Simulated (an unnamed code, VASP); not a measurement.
# Mg5O: VASP beside the unnamed code

```xyz
6
Lattice="4.4904 0.0000 0.0000 -2.2452 3.8888 0.0000 0.0000 0.0000 6.3144" Properties=species:S:1:pos:R:3 pbc="T T T"
Mg    0.0000    0.0000    4.3487
Mg    0.0000    0.0000    1.9658
Mg    2.2452    0.0000    0.0000
Mg   -1.1226    1.9444    0.0000
Mg    1.1226    1.9444    0.0000
O     0.0000    0.0000    0.0000
```

Alike in both runs: task single point; functional PBE; k mesh 6 × 6 × 4; occupations gaussian, width 0.1 eV; no spin polarisation.

|  | VASP | unnamed code |
| --- | --- | --- |
| version | VASP 6.6.1 | unnamed code |
| potentials or method | VASP PAW PBE potentials, release 64 (Mg, O) | scalar-relativistic, plane waves, PAW |
| plane-wave cutoff (eV) | 520 | 420 |
| valence electrons in the cell | 16 | 56 |

```tsv
	VASP	unnamed code	unnamed code less VASP
gap on the k mesh at the Fermi level (eV)	none	none	-
rms of the force components (eV/Å)	0.203	0.203	+0.0003
```

Atom by atom the forces differ by 0.000 eV/Å (rms over components). A gap of «none» marks a metal or a gap that the smearing closes. With one functional, cell and mesh, what is left measures potentials, basis and numerics. VASP's potentials hold 16 valence electrons a cell and the unnamed code's 56, so a difference there can come from the potentials and not from the codes.

Cost of the runs:

|  | VASP | unnamed code |
| --- | --- | --- |
| wall time | not given | 4 s |
| run on | 1 core | 1 thread |
| processor | Intel Xeon 6975P-C (Granite Rapids) | Intel Xeon Platinum 8259CL (Skylake/Cascade Lake) |
| launch command | `mpirun -np 1 vasp_std > vasp.out` | `dft run input.yaml --threads 1 --pin off --max-ram 2560MiB --backend cpu --events-out ev --progress --plain --runs-dir out` |

Each time is that of a single run on a host shared with other jobs, which can slow it. A run may also have computed things that aren't shown. The unnamed code was a development build. These times show the scale of the cost.
